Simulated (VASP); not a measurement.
# Sb in VASP: single point with PBE

Aim: the single point of Sb with PBE.

Program: VASP 6.6.1. These are calculated values, not measurements. Logs are shortened: lines on timing, memory, paths and dates and some standing lists are left out, and cuts for length are marked.

## 1. The cell of the first run

The cell holds a single atom in a box, 1 atom: a = 14.000 Å, b = 14.400 Å, c = 14.800 Å, α = 90.00°, β = 90.00°, γ = 90.00°.

## 2. Single point, PBE, collinear spin

The input, INCAR:

```
ALGO = Normal
EDIFF = 1E-6
ENCUT = 400
GGA = PE
GGA_COMPAT = F
ISIF = 2
ISMEAR = -1
ISPIN = 2
ISYM = 0
LASPH = T
LCHARG = T
LELF = T
LORBIT = 11
LREAL = F
LVHAR = T
LWAVE = F
MAGMOM = 1
NBANDS = 12
NELM = 200
PREC = Accurate
SIGMA = 0.01
```

The input, KPOINTS:

```
k-points
0
Gamma
  1 1 1
```

The input, POSCAR:

```
Sb
1.0
   14.0000000000      0.0000000000      0.0000000000
    0.0000000000     14.4000000000      0.0000000000
    0.0000000000      0.0000000000     14.8000000000
Sb
1
Direct
    0.5000000000      0.5000000000      0.5000000000
```

Potentials or basis: VASP PAW PBE potentials, release 64 (Sb).

Launch:

```bash
$ cat potpaw_PBE.64/Sb/POTCAR > POTCAR
$ mpirun -np 1 vasp_gam > vasp.out
```

OUTCAR:

```text
EDIFF = 1E-6
   ENCUT = 400
   GGA = PE
   ISIF = 2
   ISMEAR = -1
   ISPIN = 2
   ISYM = 0
   LASPH = T
   LORBIT = 11
   LREAL = F
   NELM = 200
   PREC = Accurate

 ion  position               nearest neighbor table
   1  0.500  0.500  0.500-

IMPORTANT INFORMATION: All symmetrisations will be switched off!
NOSYMM: (Re-)initialisation of all symmetry stuff for point group C_1.

----------------------------------------------------------------------------------------

                                     Primitive cell

  volume of cell :    2983.6800

  direct lattice vectors                    reciprocal lattice vectors
    14.000000000  0.000000000  0.000000000     0.071428571  0.000000000  0.000000000
     0.000000000 14.400000000  0.000000000     0.000000000  0.069444444  0.000000000
     0.000000000  0.000000000 14.800000000     0.000000000  0.000000000  0.067567568

  length of vectors
    14.000000000 14.400000000 14.800000000     0.071428571  0.069444444  0.067567568

  position of ions in fractional coordinates (direct lattice)
     0.500000000  0.500000000  0.500000000

  ion indices of the primitive-cell ions
   primitive index   ion index
                 1           1

----------------------------------------------------------------------------------------

 KPOINTS: k-points

Automatic generation of k-mesh.
 Grid dimensions read from file:
 generate k-points for:    1    1    1

 Generating k-lattice:

  Cartesian coordinates                     Fractional coordinates (reciprocal lattice)
     0.071428571  0.000000000  0.000000000     1.000000000  0.000000000  0.000000000
     0.000000000  0.069444444  0.000000000     0.000000000  1.000000000  0.000000000
     0.000000000  0.000000000  0.067567568     0.000000000  0.000000000  1.000000000

  Length of vectors
     0.071428571  0.069444444  0.067567568

  Shift w.r.t. Gamma in fractional coordinates (k-lattice)
     0.000000000  0.000000000  0.000000000

 Subroutine IBZKPT returns following result:
 ===========================================

 Found      1 irreducible k-points:

 Following reciprocal coordinates:
            Coordinates               Weight
  0.000000  0.000000  0.000000      1.000000
   k-points           NKPTS =      1   k-points in BZ     NKDIM =      1   number of bands    NBANDS=     12
   number of dos      NEDOS =    301   number of ions     NIONS =      1
   total plane-waves  NPLWV = 903168
   dimension x,y,z NGX =    96 NGY =   96 NGZ =   98
   dimension x,y,z NGXF=   192 NGYF=  192 NGZF=  196
   ions per type =               1
   NGX,Y,Z   is equivalent  to a cutoff of  11.40, 11.08, 11.01 a.u.
   NGXF,Y,Z  is equivalent  to a cutoff of  22.80, 22.17, 22.02 a.u.
 SYSTEM =  unknown system
   PREC   = accura    normal or accurate (medium, high low for compatibility)
   ISTART =      0    job   : 0-new  1-cont  2-samecut
   ICHARG =      2    charge: 1-file 2-atom 10-const
   ISPIN  =      2    spin polarized calculation?
   LNONCOLLINEAR =      F non collinear calculations
   LSORBIT =      F    spin-orbit coupling
   LASPH  =      T    aspherical Exc in radial PAW
   ENCUT  =  400.0 eV  29.40 Ry    5.42 a.u.  22.83 23.48 24.14*2*pi/ulx,y,z
   NELM   =    200;   NELMIN=  2; NELMDL= -5     # of ELM steps
   EDIFF  = 0.1E-05   stopping-criterion for ELM
   LREAL  =      F    real-space projection
   EDIFFG = 0.1E-04   stopping-criterion for IOM
   NSW    =      0    number of steps for IOM
   IBRION =     -1    ionic relax: 0-MD 1-quasi-New 2-CG
   NFREE  =      0    steps in history (QN), initial steepest desc. (CG)
   ISIF   =      2    stress and relaxation
   ISYM   =      0    0-nonsym 1-usesym 2-fastsym
   POTIM  = 0.5000    time-step for ionic-motion
   TEBEG  =    0.0;   TEEND  =   0.0 temperature during run
   PSTRESS=    0.0 pullay stress
   NELECT =       5.0000    total number of electrons
   NUPDOWN=      -1.0000    fix difference up-down
   EMIN   =  10.00;   EMAX   =-10.00  energy-range for DOS
   EFERMI =   0.00;   METHOD = LEGACY
   ISMEAR =    -1;   SIGMA  =   0.01  broadening in eV -4-tet -1-fermi 0-gaus
   EFERMI_NEDOS =   21; number of points for ismear=-14 and -15
   IALGO  =     38    algorithm
   IMIX   =      4    mixing-type and parameters
     AMIX     =   0.40;   BMIX     =  1.00
     AMIX_MAG =   1.60;   BMIX_MAG =  1.00
  volume/ion in A,a.u.               =    2983.68     20134.87
  Fermi-wavevector in a.u.,A,eV,Ry     =   0.194453  0.367462  0.514462  0.037812
  Thomas-Fermi vector in A             =   0.940288
   LORBIT       =     11    0 simple, 1 ext, 2 COOP (PROOUT), +10 PAW based schemes
   GGA     = PE    functional components
   LHFCALC =     F    Hartree Fock is set to
   AEXX    =    0.0000 exact exchange contribution
   IVDW    =     0    specifies the selected vdW correction
   LEPSILON=     F    determine dielectric tensor
   LRPA    =     F    only Hartree local field effects (RPA)
 spin polarized calculation
  energy-cutoff  :      400.00
  volume of cell :     2983.68
 maximum number of plane-waves:     27122
 NGX is ok and might be reduce to    90

 number of electron       5.0000000 magnetization       3.0000135

 Free energy of the ion-electron system (eV)
  ---------------------------------------------------
  ext. energy  EPLUGINS =         0.00000000
  ---------------------------------------------------
  free energy    TOTEN  =        -1.43010588 eV

  energy without entropy =       -1.43010588  energy(sigma->0) =       -1.43010588

 E-fermi :  -5.0911     XC(G=0):  -0.3277

 val. band max:       -5.3447485045   @ k =   0.0000   0.0000   0.0000
 cond. band min:      -3.4255784256   @ k =   0.0000   0.0000   0.0000
 fundamental gap:      1.9191700789
 Fermi energy:        -5.0911036916

 spin component 1

 k-point     1 :       0.0000    0.0000    0.0000
  band No.  band energies     occupation
      1     -13.3010      1.00000
      2      -5.3448      1.00000
      3      -5.3448      1.00000
      4      -5.3447      1.00000
      5      -0.5631      0.00000
      6       0.3823      0.00000
      7       0.4046      0.00000
      8       0.4339      0.00000
      9       0.4665      0.00000
     10       0.4977      0.00000
     11       0.5084      0.00000
     12       0.8056      0.00000
 Fermi energy:        -5.0911036916

 spin component 2

 k-point     1 :       0.0000    0.0000    0.0000
  band No.  band energies     occupation
      1     -11.4956      1.00000
      2      -3.4256      0.00000
      3      -3.4256      0.00000
      4      -3.4255      0.00000
      5       0.0263      0.00000
      6       0.6973      0.00000
      7       0.7747      0.00000
      8       0.7781      0.00000
      9       0.8150      0.00000
     10       0.8172      0.00000
     11       0.8606      0.00000
     12       1.3915      0.00000

------------------------ aborting loop because EDIFF is reached ----------------------------------------

  FORCE on cell =-STRESS in cart. coord.  units (eV):
  Direction    XX          YY          ZZ          XY          YZ          ZX
  --------------------------------------------------------------------------------------
  -------------------------------------------------------------------------------------
  Total       -0.0018522     -0.0018493     -0.0018730     -0.0000001      0.0000001      0.0000000
  in kB       -0.0009946     -0.0009930     -0.0010057     -0.0000001      0.0000000      0.0000000
  external PRESSURE =      -0.0009978 kB  Pullay stress =       0.0000000 kB

 VOLUME and BASIS-vectors are now :
 -----------------------------------------------------------------------------
  energy-cutoff  :      400.00
  volume of cell :     2983.68
      direct lattice vectors                 reciprocal lattice vectors
    14.000000000  0.000000000  0.000000000     0.071428571  0.000000000  0.000000000
     0.000000000 14.400000000  0.000000000     0.000000000  0.069444444  0.000000000
     0.000000000  0.000000000 14.800000000     0.000000000  0.000000000  0.067567568

 POSITION                                       TOTAL-FORCE (eV/Angst)
 -----------------------------------------------------------------------------------
      7.00000      7.20000      7.40000         0.000000      0.000000     -0.000000
 -----------------------------------------------------------------------------------
    total drift:                                0.000000      0.000000     -0.000000

  FREE ENERGIE OF THE ION-ELECTRON SYSTEM (eV)
  ---------------------------------------------------
  free  energy   TOTEN  =        -1.4301058773 eV

  energy  without entropy=       -1.4301058773  energy(sigma->0) =       -1.43010588

 total charge

# of ion       s       p       d       tot
------------------------------------------
    1        1.243   1.075   0.000   2.318

 magnetization (x)

# of ion       s       p       d       tot
------------------------------------------
    1       -0.008   1.075  -0.000   1.066
```

Run time: 6.4 min. Hardware: 1 thread of Intel Xeon 8481C, shared host; peak memory 1.9 GiB.

What came out:

| Quantity | Value |
| --- | --- |
| Free energy | -1.4301 eV |
| Pressure | 0.0 GPa |
| Band gap on the k mesh | 1.92 eV |
| Net moment | 3.00 μB per cell |
| Site moments | Sb +1.07 μB |
| Valence electrons inside the program's atomic spheres | Sb 2.32 |

Levels at points of the mesh, in eV from the valence-band top:
Spin up:
```
           k point  band 1  band 2  band 3  band 4  band 5  band 6  band 7  band 8  band 9
(0.00, 0.00, 0.00)   -7.96    0.00    0.00    0.00    4.78    5.73    5.75    5.78    5.81
```
Spin down:
| k point | band 1 | band 2 | band 3 | band 4 |
| --- | --- | --- | --- | --- |
| (0.00, 0.00, 0.00) | -6.15 | 1.92 | 1.92 | 1.92 |

Caveat: spin-orbit coupling is left out, which moves the levels of the heavy elements.
